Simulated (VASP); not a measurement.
# RaSi2 (P6/mmm) in VASP: notebook

The runs below take RaSi2 through single point, with PBEsol.

All numbers are computed with VASP 6.6.1; they aren't measurements. Logs are shortened: lines on timing, memory, paths and dates and some standing lists are left out, and cuts for length are marked.

### Step 1. The cell of the first run

It takes space group P6/mmm (No. 191, hexagonal). The conventional cell has a = 4.191 Å, b = 4.191 Å, c = 5.153 Å, α = 90.00°, β = 90.00°, γ = 120.00°. Within 4.6 Å of Ra (site symmetry 6/mmm) lie 12 Si at 3.53 Å and 6 Ra at 4.19 Å. Within 3.2 Å of Si (site symmetry -6m2) lie 3 Si at 2.42 Å.

### Step 2. Single point, PBEsol (26.13 Å³/atom)

File INCAR:

```
SYSTEM = RaSi2
PREC     = Accurate       ! precision mode
ENCUT    = 500            ! plane-wave cutoff, eV
EDIFF    = 1E-6           ! SCF threshold, eV
ISMEAR   = 0              ! smearing method
SIGMA    = 0.05           ! smearing width, eV
LREAL    = .FALSE.        ! projectors in reciprocal space
LASPH    = .TRUE.         ! aspherical terms in the spheres
NELM     = 120            ! most SCF steps
ALGO     = Normal         ! electronic algorithm
ISIF     = 2              ! what is computed and relaxed
LWAVE    = .FALSE.        ! write WAVECAR
LCHARG   = .FALSE.        ! write CHGCAR
GGA      = PS             ! functional
NBANDS   = 16             ! bands
GGA_COMPAT= .FALSE.
```

File KPOINTS:

```
regular mesh
0
G
  4 4 4
  0 0 0
```

File POSCAR:

```
RaSi2
1.0
    4.1909703921      0.0000000000      0.0000000000
   -2.0954851961      3.6294868261      0.0000000000
    0.0000000000      0.0000000000      5.1527228746
Ra Si
1 2
Direct
    0.0000000000      0.0000000000      0.0000000000
    0.3333333333      0.6666666667      0.5000000000
    0.6666666667      0.3333333333      0.5000000000
```

Potentials or basis: VASP PAW PBE potentials, release 64 (Ra_sv, Si).

Run with:

```console
$ cat potpaw_PBE.64/Ra_sv/POTCAR potpaw_PBE.64/Si/POTCAR > POTCAR
$ mpirun -np 1 vasp_std > vasp.out
```

OUTCAR:

```text
SYSTEM = RaSi2
   PREC = Accurate
   ENCUT = 500
   EDIFF = 1E-6
   ISMEAR = 0
   LREAL = .FALSE.
   LASPH = .TRUE.
   NELM = 120
   ISIF = 2
   GGA = PS

 ion  position               nearest neighbor table
   1  0.000  0.000  0.000-
   2  0.333  0.667  0.500-   3 2.42   3 2.42   3 2.42
   3  0.667  0.333  0.500-   2 2.42   2 2.42   2 2.42

  LATTYP: Found a hexagonal cell.
 ALAT       =     4.1909703921
 C/A-ratio  =     1.2294820513

  Lattice vectors:

 A1 = (   4.1909703921,   0.0000000000,   0.0000000000)
 A2 = (  -2.0954851961,   3.6294868261,   0.0000000000)
 A3 = (   0.0000000000,   0.0000000000,   5.1527228746)

Analysis of symmetry for initial positions (statically):
=====================================================================
 Subroutine PRICEL returns:
 Original cell was already a primitive cell.

 Routine SETGRP: Setting up the symmetry group for a
 hexagonal supercell.

 Subroutine GETGRP returns: Found 24 space group operations
 (whereof 24 operations were pure point group operations)
 out of a pool of 24 trial point group operations.

The static configuration has the point symmetry D_6h.

Analysis of symmetry for dynamics (positions and initial velocities):
=====================================================================
 Subroutine PRICEL returns:
 Original cell was already a primitive cell.

 Routine SETGRP: Setting up the symmetry group for a
 hexagonal supercell.

 Subroutine GETGRP returns: Found 24 space group operations
 (whereof 24 operations were pure point group operations)
 out of a pool of 24 trial point group operations.

The dynamic configuration has the point symmetry D_6h.

 Subroutine INISYM returns: Found 24 space group operations
 (whereof 24 operations are pure point group operations),
 and found     1 'primitive' translations

----------------------------------------------------------------------------------------

                                     Primitive cell

  volume of cell :      78.3784

  direct lattice vectors                    reciprocal lattice vectors
     4.190970392  0.000000000  0.000000000     0.238608223  0.137760522  0.000000000
    -2.095485196  3.629486826  0.000000000     0.000000000  0.275521044  0.000000000
     0.000000000  0.000000000  5.152722875     0.000000000  0.000000000  0.194072149

  length of vectors
[... 70 lines left out ...]
   NELM   =    120;   NELMIN=  2; NELMDL= -5     # of ELM steps
   EDIFF  = 0.1E-05   stopping-criterion for ELM
   LREAL  =      F    real-space projection
   EDIFFG = 0.1E-04   stopping-criterion for IOM
   NSW    =      0    number of steps for IOM
   IBRION =     -1    ionic relax: 0-MD 1-quasi-New 2-CG
   NFREE  =      0    steps in history (QN), initial steepest desc. (CG)
   ISIF   =      2    stress and relaxation
   ISYM   =      2    0-nonsym 1-usesym 2-fastsym
   POTIM  = 0.5000    time-step for ionic-motion
   TEBEG  =    0.0;   TEEND  =   0.0 temperature during run
   PSTRESS=    0.0 pullay stress
   NELECT =      18.0000    total number of electrons
   NUPDOWN=      -1.0000    fix difference up-down
   EMIN   =  10.00;   EMAX   =-10.00  energy-range for DOS
   EFERMI =   0.00;   METHOD = LEGACY
   ISMEAR =     0;   SIGMA  =   0.05  broadening in eV -4-tet -1-fermi 0-gaus
   EFERMI_NEDOS =   21; number of points for ismear=-14 and -15
   IALGO  =     38    algorithm
   IMIX   =      4    mixing-type and parameters
     AMIX     =   0.40;   BMIX     =  1.00
     AMIX_MAG =   1.60;   BMIX_MAG =  1.00
  volume/ion in A,a.u.               =      26.13       176.31
  Fermi-wavevector in a.u.,A,eV,Ry     =   1.002536  1.894519 13.674932  1.005079
  Thomas-Fermi vector in A             =   2.135030
   LORBIT       =      0    0 simple, 1 ext, 2 COOP (PROOUT), +10 PAW based schemes
   GGA     = PS    functional components
   LHFCALC =     F    Hartree Fock is set to
   AEXX    =    0.0000 exact exchange contribution
   IVDW    =     0    specifies the selected vdW correction
   LEPSILON=     F    determine dielectric tensor
   LRPA    =     F    only Hartree local field effects (RPA)
 non-spin polarized calculation
 Gauss-broadening in eV      SIGMA  =   0.05
  energy-cutoff  :      500.00
  volume of cell :       78.38
 maximum number of plane-waves:      2017
 NGX is ok and might be reduce to    32
   NGX = 15   NGY = 15   NGZ = 19

 number of electron      18.0000000 magnetization

 Free energy of the ion-electron system (eV)
  ---------------------------------------------------
  ext. energy  EPLUGINS =         0.00000000
  ---------------------------------------------------
  free energy    TOTEN  =       -14.05358354 eV

  energy without entropy =      -14.05154721  energy(sigma->0) =      -14.05256537

 E-fermi :   5.5873     XC(G=0):  -9.8395

 val. band max:        5.5383899915   @ k =   0.2500  -0.0000   0.2500
 cond. band min:       5.9256496804   @ k =   0.2500  -0.0000   0.5000
 fundamental gap:      0.3872596889
 Fermi energy:         5.5873131709

 k-point     1 :       0.0000    0.0000    0.0000
  band No.  band energies     occupation
      1     -23.6983      2.00000
      2      -5.7990      2.00000
      3      -5.0937      2.00000
      4      -5.0937      2.00000
      5      -4.9125      2.00000
      6       3.7094      2.00000
[... 205 lines left out ...]
      3      -5.8646      2.00000
      4      -5.5897      2.00000
      5      -2.9176      2.00000
      6      -1.1697      2.00000
[... 8 lines left out ...]
     15      10.9359      0.00000
     16      11.2316      0.00000

------------------------ aborting loop because EDIFF is reached ----------------------------------------

  FORCE on cell =-STRESS in cart. coord.  units (eV):
  Direction    XX          YY          ZZ          XY          YZ          ZX
  --------------------------------------------------------------------------------------
  -------------------------------------------------------------------------------------
  Total       -0.2044191     -0.2044191     -0.1660736      0.0000000      0.0000000      0.0000000
  in kB       -4.1786444     -4.1786444     -3.3948040      0.0000000      0.0000000      0.0000000
  external PRESSURE =      -3.9173642 kB  Pullay stress =       0.0000000 kB

 VOLUME and BASIS-vectors are now :
 -----------------------------------------------------------------------------
  energy-cutoff  :      500.00
  volume of cell :       78.38
      direct lattice vectors                 reciprocal lattice vectors
     4.190970392  0.000000000  0.000000000     0.238608223  0.137760522  0.000000000
    -2.095485196  3.629486826  0.000000000     0.000000000  0.275521044  0.000000000
     0.000000000  0.000000000  5.152722875     0.000000000  0.000000000  0.194072149

 POSITION                                       TOTAL-FORCE (eV/Angst)
 -----------------------------------------------------------------------------------
      0.00000      0.00000      0.00000         0.000000      0.000000      0.000000
     -0.00000      2.41966      2.57636        -0.000000      0.000000      0.000000
      2.09549      1.20983      2.57636         0.000000      0.000000     -0.000000
 -----------------------------------------------------------------------------------
    total drift:                                0.000000     -0.000000      0.000000

  FREE ENERGIE OF THE ION-ELECTRON SYSTEM (eV)
  ---------------------------------------------------
  free  energy   TOTEN  =       -14.0535835369 eV

  energy  without entropy=      -14.0515472111  energy(sigma->0) =      -14.05256537
```

OSZICAR:

```text
N       E                     dE             d eps       ncg     rms          rms(c)
DAV:   1     0.916499542059E+02    0.91650E+02   -0.67799E+03   384   0.936E+02
DAV:   2    -0.489680699952E+01   -0.96547E+02   -0.92368E+02   496   0.182E+02
DAV:   3    -0.139937818113E+02   -0.90970E+01   -0.88718E+01   560   0.580E+01
DAV:   4    -0.142474425578E+02   -0.25366E+00   -0.25350E+00   584   0.113E+01
DAV:   5    -0.142526010394E+02   -0.51585E-02   -0.51584E-02   624   0.108E+00    0.125E+01
DAV:   6    -0.140968110106E+02    0.15579E+00   -0.20493E-01   512   0.197E+00    0.781E+00
DAV:   7    -0.140580633037E+02    0.38748E-01   -0.23308E-01   520   0.220E+00    0.155E+00
DAV:   8    -0.140540668104E+02    0.39965E-02   -0.55827E-02   472   0.116E+00    0.610E-01
DAV:   9    -0.140538927081E+02    0.17410E-03   -0.40291E-03   504   0.338E-01    0.229E-01
DAV:  10    -0.140535781559E+02    0.31455E-03   -0.11139E-03   512   0.157E-01    0.486E-02
DAV:  11    -0.140535836767E+02   -0.55208E-05   -0.96695E-05   504   0.584E-02    0.461E-02
DAV:  12    -0.140535835369E+02    0.13986E-06   -0.34918E-06   568   0.113E-02
   1 F= -.14053584E+02 E0= -.14052565E+02  d E =-.203633E-02
```

stdout:

```text
POSCAR found type information on POSCAR RaSi
 POSCAR found :  2 types and       3 ions
 scaLAPACK will be used
 -----------------------------------------------------------------------------
|                                                                             |
|                                                                             |
|     You enforced a specific xc type in the INCAR file but a different       |
|     I HOPE YOU KNOW WHAT YOU ARE DOING!                                     |
|                                                                             |
 -----------------------------------------------------------------------------

 LDA part: xc-table for (Slater+PW92), standard interpolation
 POSCAR, INCAR and KPOINTS ok, starting setup
 FFT: planning ... GRIDC
 FFT: planning ... GRID_SOFT
 FFT: planning ... GRID
 WAVECAR not read
 entering main loop
```

Wall time 9.1 s (1 thread of Intel Xeon Platinum 8559C (Emerald Rapids), shared host); peak memory 0.2 GiB.

Results:

* Free energy: -14.0536 eV
* Pressure: -0.4 GPa
* Band gap on the k mesh: zero (bands 9 and 10 overlap by 0.81 eV)

Stress tensor (GPa, compression positive):
```
-0.42  0.00  0.00
 0.00 -0.42  0.00
 0.00  0.00 -0.34
```

Caveat: the k points lie up to 0.43 Å⁻¹ apart, too coarse for converged energies and pressures of a metal; the PAW data sets were made with another functional, which shifts forces and pressure a little; spin-orbit coupling is left out, which moves the levels of the heavy elements.

(Part 1 of 2 ends here.)

The gap in the log of VASP goes by the Fermi energy; the results here count the filled bands.